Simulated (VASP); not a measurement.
# Be (P1) in VASP: relaxation of cell and atoms with PBE

Aim: the relaxation of cell and atoms of Be with PBE.

All numbers are computed with VASP 6.6.1; they aren't measurements. Logs are shortened: lines on timing, memory, paths and dates and some standing lists are left out, and cuts for length are marked.

## Step 1: The cell of the first run

The typed cell holds 8 atoms: a = 4.109 Å, b = 4.042 Å, c = 4.060 Å, α = 95.21°, β = 96.40°, γ = 95.09°.

## Step 2: Relaxation of cell and atoms, PBE

INCAR reads:

```
SYSTEM = Be
PREC = Accurate
ENCUT = 600
EDIFF = 1E-6
ISMEAR = 0
SIGMA = 0.2
LREAL = .FALSE.
LASPH = .TRUE.
NELM = 100
ALGO = Fast
ISIF = 3
LWAVE = .FALSE.
LCHARG = .FALSE.
GGA = PE
IBRION = 2
NSW = 80
EDIFFG = -0.025
```

KPOINTS reads:

```
Automatic mesh
0
G
  6 6 6
  0 0 0
```

POSCAR reads:

```
Be
1.0
    3.0295682960      1.7861444191      2.1254168777
   -2.9845037924      1.7245967618      2.1118145030
   -0.0307695830     -3.4793516387      2.0927484572
Be
8
Direct
    0.8095964181      0.2117632003      0.4885849002
    0.6961441070      0.2947595490     -0.0192250210
    0.2347020339      0.2298121577      0.2854335675
    0.1879310358      0.4468540010      0.7793786042
    0.4801129977      0.7996865540      0.1570809435
    0.7438481993      0.7282332607      0.7609985418
    0.0334256099      0.7621150597      0.3335562515
    0.3142395983      0.0267762175      0.7141922124
```

Potentials or basis: VASP PAW PBE potentials, release 64 (Be).

On the command line:

```sh
$ cat potpaw_PBE.64/Be/POTCAR > POTCAR
$ mpirun -np 1 vasp_std > vasp.out
```

OUTCAR:

```text
SYSTEM = Be
   PREC = Accurate
   ENCUT = 600
   EDIFF = 1E-6
   ISMEAR = 0
   LREAL = .FALSE.
   LASPH = .TRUE.
   NELM = 100
   ISIF = 3
   GGA = PE
   IBRION = 2
   NSW = 80
   EDIFFG = -0.025

 ion  position               nearest neighbor table
   1  0.810  0.212  0.489-   4 1.96   3 2.01   2 2.11   2 2.13   7 2.18   5 2.28   6 2.32   6 2.34
                             8 2.38
   2  0.696  0.295  0.981-   8 1.98   6 2.04   1 2.11   1 2.13   4 2.31   4 2.32   5 2.32   5 2.38
                             3 2.39
   3  0.235  0.230  0.285-   8 2.00   1 2.01   7 2.03   5 2.14   4 2.15   4 2.30   7 2.37   2 2.39

   4  0.188  0.447  0.779-   8 1.82   1 1.96   3 2.15   5 2.17   6 2.23   3 2.30   2 2.31   2 2.32
                             7 2.37
   5  0.480  0.800  0.157-   7 2.04   6 2.05   3 2.14   8 2.16   4 2.17   1 2.28   2 2.32   7 2.33
                             2 2.38
   6  0.744  0.728  0.761-   2 2.04   5 2.05   7 2.22   8 2.23   4 2.23   1 2.32   1 2.34
   7  0.033  0.762  0.334-   8 1.99   3 2.03   5 2.04   1 2.18   6 2.22   5 2.33   4 2.37   3 2.37

   8  0.314  0.027  0.714-   4 1.82   2 1.98   7 1.99   3 2.00   5 2.16   6 2.23   1 2.38

  LATTYP: Found a triclinic cell.
 ALAT       =     5.9838105125
 B/A-ratio  =     0.6755615176
 C/A-ratio  =     1.0178021635
 COS(alpha) =     0.0006603267
 COS(beta)  =     0.5038652200
 COS(gamma) =     0.7371242525

  Lattice vectors:

 A1 = (  -2.9537342094,   5.2039484005,   0.0190660458)
 A2 = (  -2.9845037924,   1.7245967618,   2.1118145030)
 A3 = (   3.0603378790,   5.2654960578,   0.0326684205)

Analysis of symmetry for initial positions (statically):
=====================================================================
 Subroutine PRICEL returns:
 Original cell was already a primitive cell.

 Routine SETGRP: Setting up the symmetry group for a
 triclinic supercell.

 Subroutine GETGRP returns: Found  1 space group operations
 (whereof  1 operations were pure point group operations)
 out of a pool of  2 trial point group operations.

The static configuration has the point symmetry C_1 .

Analysis of symmetry for dynamics (positions and initial velocities):
=====================================================================
 Subroutine PRICEL returns:
 Original cell was already a primitive cell.

 Routine SETGRP: Setting up the symmetry group for a
 triclinic supercell.

 Subroutine GETGRP returns: Found  1 space group operations
 (whereof  1 operations were pure point group operations)
 out of a pool of  2 trial point group operations.

The dynamic configuration has the point symmetry C_1 .

 Subroutine INISYM returns: Found  1 space group operations
 (whereof  1 operations are pure point group operations),
 and found     1 'primitive' translations

----------------------------------------------------------------------------------------

                                     Primitive cell

  volume of cell :      66.4179

  direct lattice vectors                    reciprocal lattice vectors
     3.029568296  1.786144419  2.125416878     0.164968899  0.093059754  0.157144368
    -2.984503792  1.724596762  2.111814503    -0.167620762  0.096442674  0.157878676
    -0.030769583 -3.479351639  2.092748457     0.001603763 -0.191833762  0.158926043

  length of vectors
     4.109256971  4.042432111  4.060348593     0.246108123  0.249646922  0.249118951

  position of ions in fractional coordinates (direct lattice)
     0.809596418  0.211763200  0.488584900
     0.696144107  0.294759549  0.980774979
     0.234702034  0.229812158  0.285433568
     0.187931036  0.446854001  0.779378604
     0.480112998  0.799686554  0.157080943
     0.743848199  0.728233261  0.760998542
     0.033425610  0.762115060  0.333556251
     0.314239598  0.026776218  0.714192212

  ion indices of the primitive-cell ions
   primitive index   ion index
                 1           1
                 2           2
                 3           3
                 4           4
                 5           5
                 6           6
                 7           7
                 8           8

----------------------------------------------------------------------------------------

 KPOINTS: Automatic mesh

Automatic generation of k-mesh.
 Grid dimensions read from file:
 generate k-points for:    6    6    6

 Generating k-lattice:

  Cartesian coordinates                     Fractional coordinates (reciprocal lattice)
     0.027494817  0.015509959  0.026190728     0.166666667  0.000000000  0.000000000
    -0.027936794  0.016073779  0.026313113    -0.000000000  0.166666667  0.000000000
     0.000267294 -0.031972294  0.026487674     0.000000000  0.000000000  0.166666667

  Length of vectors
     0.041018020  0.041607820  0.041519825

  Shift w.r.t. Gamma in fractional coordinates (k-lattice)
     0.000000000  0.000000000  0.000000000

 Subroutine IBZKPT returns following result:
 ===========================================

 Found    112 irreducible k-points:

 Following reciprocal coordinates:
            Coordinates               Weight
  0.000000  0.000000  0.000000      1.000000
  0.166667  0.000000  0.000000      2.000000
  0.333333 -0.000000  0.000000      2.000000
  0.500000 -0.000000  0.000000      1.000000
  0.000000  0.166667  0.000000      2.000000
  0.166667  0.166667  0.000000      2.000000
[... 16 lines left out ...]
  0.333333  0.000000  0.166667      2.000000
  0.500000  0.000000  0.166667      2.000000
 [... further k-points ...]
   k-points           NKPTS =    112   k-points in BZ     NKDIM =    112   number of bands    NBANDS=     13
   number of dos      NEDOS =    301   number of ions     NIONS =      8
   total plane-waves  NPLWV =  36864
   dimension x,y,z NGX =    36 NGY =   32 NGZ =   32
   dimension x,y,z NGXF=    72 NGYF=   64 NGZF=   64
   ions per type =               8
   NGX,Y,Z   is equivalent  to a cutoff of  14.56, 13.16, 13.10 a.u.
   NGXF,Y,Z  is equivalent  to a cutoff of  29.13, 26.32, 26.20 a.u.
 SYSTEM =  Be
   PREC   = accura    normal or accurate (medium, high low for compatibility)
   ISTART =      0    job   : 0-new  1-cont  2-samecut
   ICHARG =      2    charge: 1-file 2-atom 10-const
   ISPIN  =      1    spin polarized calculation?
   LNONCOLLINEAR =      F non collinear calculations
   LSORBIT =      F    spin-orbit coupling
   LASPH  =      T    aspherical Exc in radial PAW
   ENCUT  =  600.0 eV  44.10 Ry    6.64 a.u.   8.21  8.07  8.11*2*pi/ulx,y,z
   NELM   =    100;   NELMIN=  2; NELMDL= -5     # of ELM steps
   EDIFF  = 0.1E-05   stopping-criterion for ELM
   LREAL  =      F    real-space projection
   EDIFFG = -.3E-01   stopping-criterion for IOM
   NSW    =     80    number of steps for IOM
   IBRION =      2    ionic relax: 0-MD 1-quasi-New 2-CG
   NFREE  =      1    steps in history (QN), initial steepest desc. (CG)
   ISIF   =      3    stress and relaxation
   ISYM   =      2    0-nonsym 1-usesym 2-fastsym
   POTIM  = 0.5000    time-step for ionic-motion
   TEBEG  =    0.0;   TEEND  =   0.0 temperature during run
   PSTRESS=    0.0 pullay stress
   NELECT =      16.0000    total number of electrons
   NUPDOWN=      -1.0000    fix difference up-down
   EMIN   =  10.00;   EMAX   =-10.00  energy-range for DOS
   EFERMI =   0.00;   METHOD = LEGACY
   ISMEAR =     0;   SIGMA  =   0.20  broadening in eV -4-tet -1-fermi 0-gaus
   EFERMI_NEDOS =   21; number of points for ismear=-14 and -15
   IALGO  =     68    algorithm
   IMIX   =      4    mixing-type and parameters
     AMIX     =   0.40;   BMIX     =  1.00
     AMIX_MAG =   1.60;   BMIX_MAG =  1.00
  volume/ion in A,a.u.               =       8.30        56.03
  Fermi-wavevector in a.u.,A,eV,Ry     =   1.018638  1.924946 14.117713  1.037623
  Thomas-Fermi vector in A             =   2.152106
   LORBIT       =      0    0 simple, 1 ext, 2 COOP (PROOUT), +10 PAW based schemes
   GGA     = PE    functional components
   LHFCALC =     F    Hartree Fock is set to
   AEXX    =    0.0000 exact exchange contribution
   IVDW    =     0    specifies the selected vdW correction
   LEPSILON=     F    determine dielectric tensor
   LRPA    =     F    only Hartree local field effects (RPA)
 conjugate gradient relaxation of ions
 non-spin polarized calculation
 RMM-DIIS sequential band-by-band and
 Gauss-broadening in eV      SIGMA  =   0.20
  energy-cutoff  :      600.00
  volume of cell :       66.42
 maximum number of plane-waves:      2232
 NGX is ok and might be reduce to    36

--------------------------------------- Ionic step        1  -------------------------------------------

 number of electron      16.0000000 magnetization

 Free energy of the ion-electron system (eV)
  ---------------------------------------------------
  ext. energy  EPLUGINS =         0.00000000
  ---------------------------------------------------
  free energy    TOTEN  =       -28.42281672 eV

  energy without entropy =      -28.40832946  energy(sigma->0) =      -28.41557309

------------------------ aborting loop because EDIFF is reached ----------------------------------------

  FORCE on cell =-STRESS in cart. coord.  units (eV):
  Direction    XX          YY          ZZ          XY          YZ          ZX
  --------------------------------------------------------------------------------------
  -------------------------------------------------------------------------------------
  Total        1.2168717      1.1848658      2.7208964     -0.4622507     -0.7650945     -1.3302953
  in kB       29.3541863     28.5821199     65.6352685    -11.1507184    -18.4561184    -32.0902650
  external PRESSURE =      41.1905249 kB  Pullay stress =       0.0000000 kB
[... 107 lines left out ...]
  FREE ENERGIE OF THE ION-ELECTRON SYSTEM (eV)
  ---------------------------------------------------
  free  energy   TOTEN  =       -29.5858580795 eV

  energy  without entropy=      -29.5753804473  energy(sigma->0) =      -29.58061926

[... ionic steps 4 to 9 ...]

--------------------------------------- Ionic step       10  -------------------------------------------

 number of electron      16.0000000 magnetization

------------------------ aborting loop because EDIFF is reached ----------------------------------------

  FORCE on cell =-STRESS in cart. coord.  units (eV):
  Direction    XX          YY          ZZ          XY          YZ          ZX
  --------------------------------------------------------------------------------------
  -------------------------------------------------------------------------------------
  Total        0.0314136      0.0010687     -0.0279291     -0.0140160      0.0036098      0.0214441
  in kB        0.7671373      0.0260985     -0.6820435     -0.3422783      0.0881542      0.5236769
  external PRESSURE =       0.0370641 kB  Pullay stress =       0.0000000 kB
[... 69 lines left out ...]
  energy  without entropy=      -29.8408537832  energy(sigma->0) =      -29.84364773

--------------------------------------- Ionic step       12  -------------------------------------------

 number of electron      16.0000000 magnetization

 Free energy of the ion-electron system (eV)
  ---------------------------------------------------
  ext. energy  EPLUGINS =         0.00000000
  ---------------------------------------------------
  free energy    TOTEN  =       -29.84657160 eV

  energy without entropy =      -29.84099959  energy(sigma->0) =      -29.84378560

 E-fermi :   6.4543     XC(G=0): -10.4544

 val. band max:        6.2215913862   @ k =  -0.0000   0.1667   0.1667
 cond. band min:       6.4566796015   @ k =   0.3333   0.3333   0.3333
 fundamental gap:      0.2350882154
 Fermi energy:         6.4543001584

 k-point     1 :       0.0000    0.0000    0.0000
  band No.  band energies     occupation
      1      -4.4311      2.00000
      2       1.4007      2.00000
      3       1.4022      2.00000
      4       2.7087      2.00000
      5       3.0475      2.00000
      6       3.0486      2.00000
      7       3.3001      2.00000
      8       6.7829      0.02013
      9       6.7868      0.01872
     10       7.1985      0.00000
     11       7.2019      0.00000
     12      11.0073      0.00000
     13      12.4614      0.00000
[... 353 lines left out ...]
 k-point    24 :       0.5000    0.0000    0.1667
  band No.  band energies     occupation
      1      -2.6420      2.00000
      2      -2.3936      2.00000
      3       1.3885      2.00000
      4       2.3383      2.00000
      5       2.8965      2.00000
      6       3.7543      2.00000
      7       3.9186      2.00000
      8       5.4334      2.00000
      9       7.2051      0.00000
     10       8.5750      0.00000
     11       9.1051      0.00000
     12       9.8240      0.00000
     13      10.4818      0.00000

 [... further k-points ...]
[... 5 lines left out ...]
  --------------------------------------------------------------------------------------
  -------------------------------------------------------------------------------------
  Total        0.0003693      0.0062927      0.0088427      0.0033527     -0.0019301     -0.0134671
  in kB        0.0090187      0.1536591      0.2159289      0.0818700     -0.0471302     -0.3288498
  external PRESSURE =       0.1262022 kB  Pullay stress =       0.0000000 kB
[... 23 lines left out ...]
  FREE ENERGIE OF THE ION-ELECTRON SYSTEM (eV)
  ---------------------------------------------------
  free  energy   TOTEN  =       -29.8465716046 eV

  energy  without entropy=      -29.8409995895  energy(sigma->0) =      -29.84378560

 reached required accuracy - stopping structural energy minimisation
```

Run time: 12 min. Hardware: 1 thread of Intel Xeon 8259CL, shared host; peak memory 0.25 GiB.

Results:

```yaml
Free_energy: -29.8466 eV
Relaxed_volume: 8.20 Å³/atom
Relaxed_cell: a = 4.054 Å, b = 4.053 Å, c = 4.054 Å, α = 95.56°, β = 95.54°, γ = 95.55°
Space_group_after_relaxing_to_0.1_Å: R-3c (No. 167)
Energy_gained_by_relaxing: 178.0 meV/atom
Ionic_steps: 12
Pressure_after_relaxing: 0.0 GPa
Largest_force_after_relaxing: 0.013 eV/Å
Band_gap_on_the_k_mesh: zero (bands 8 and 9 overlap by 1.93 eV)
```

Forces in eV/Å, atoms in the order of the input:
```
Be   0.003  0.003 -0.005
Be  -0.002  0.004  0.007
Be   0.001  0.002 -0.002
Be  -0.009  0.000 -0.003
Be   0.000 -0.002 -0.004
Be  -0.002 -0.001  0.003
Be   0.008 -0.010  0.002
Be   0.001  0.005  0.002
```

The path:
| step | energy change (eV) | largest force (eV/Å) | pressure (GPa) | volume (Å³) |
| --- | --- | --- | --- | --- |
| 1 | 0.0000 | 3.6235 | 4.12 | 66.42 |
| 2 | -1.1310 | 1.2552 | -3.90 | 68.48 |
| 3 | -1.1630 | 1.0081 | -4.76 | 68.95 |
| 4 | -1.3530 | 0.6761 | -1.59 | 66.59 |
| 5 | -1.3891 | 0.4562 | 0.96 | 65.09 |
| 6 | -1.4161 | 0.2069 | 0.35 | 65.38 |
| 7 | -1.4179 | 0.1716 | 0.18 | 65.48 |
| 8 | -1.4222 | 0.0826 | -0.07 | 65.63 |
| 9 | -1.4227 | 0.0609 | -0.18 | 65.70 |
| 10 | -1.4236 | 0.0277 | 0.00 | 65.61 |
| 11 | -1.4236 | 0.0254 | 0.07 | 65.58 |
| 12 | -1.4238 | 0.0132 | 0.01 | 65.61 |

Final structure:
```
Be
1.0
     3.00219    1.73327    2.10213
    -3.00167    1.73301    2.10173
     0.00066   -3.46616    2.10182
Be
8
Direct
  0.80789 0.19226 0.50019
  0.69538 0.30424 0.00006
  0.25451 0.25465 0.25479
  0.19235 0.49981 0.80799
  0.50006 0.80808 0.19207
  0.74553 0.74526 0.74531
  0.99995 0.69592 0.30396
  0.30433 0.99979 0.69562
```

The gap in the log of VASP goes by the Fermi energy; the results here count the filled bands.